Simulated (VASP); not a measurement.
Fe2PbO:

```
CELL_PARAMETERS angstrom
3.80000 0.00000 0.00000
0.00000 3.80000 0.00000
0.00000 0.00000 4.15000
ATOMIC_POSITIONS crystal
Fe 0.00000 0.50000 0.50000
Fe 0.50000 0.00000 0.50000
Pb 0.00000 0.00000 0.00000
O 0.50000 0.50000 0.50000
```

```yaml
Program: VASP 6.6.1
Task: relaxation of cell and atoms
Functional: PBE
Potentials_or_basis: VASP PAW PBE potentials, release 64 (Fe, Pb_d, O)
Cutoff: 600 eV
k_mesh: 5 × 5 × 5
Occupations: gaussian, width 0.2 eV
Spin: collinear spin, ferromagnetic start
Starting_moments: "[4.0, 4.0, 0.0, 0.0] μB"
```

At the start: pressure 4.4 GPa; volume 14.98 Å³/atom.

Problem. Where does the relaxation end?

Solution. Over 5 steps the energy falls by 32.5 meV/atom and the volume is 16.05 Å³/atom (+7.2 %); space group P4/mmm (No. 123, to 0.1 Å) before and after; moment 4.79 μB per cell.

Step by step:
```tsv
step	energy change (eV)	largest force (eV/Å)	pressure (GPa)	volume (Å³)
1	0.0000	0.0000	4.36	59.93
2	-0.0740	0.0000	-1.21	63.52
3	-0.0749	0.0000	-1.95	64.11
4	-0.1236	0.0000	-0.57	64.20
5	-0.1300	0.0000	0.38	64.21
```

Final structure:
```yaml
crystal:
  lattice:
    - [3.76291, 0.00000, 0.00000]
    - [0.00000, 3.76291, 0.00000]
    - [0.00000, 0.00000, 4.53485]
  atoms:
    - { symbol: Fe, position: [0.00000, 0.50000, 0.50000] }
    - { symbol: Fe, position: [0.50000, 0.00000, 0.50000] }
    - { symbol: Pb, position: [0.00000, 0.00000, 0.00000] }
    - { symbol: O, position: [0.50000, 0.50000, 0.50000] }
```

Caveat: the run started ferromagnetic, and an antiferromagnetic order may lie lower in energy.

Cost: the PBE cell relaxation behind this (4 atoms in its input) needed 2.9 min on one MPI rank of virtual AMD Turin. Command: `mpirun -np 1 vasp_std > vasp.out`. The host was shared, so the time is rough.
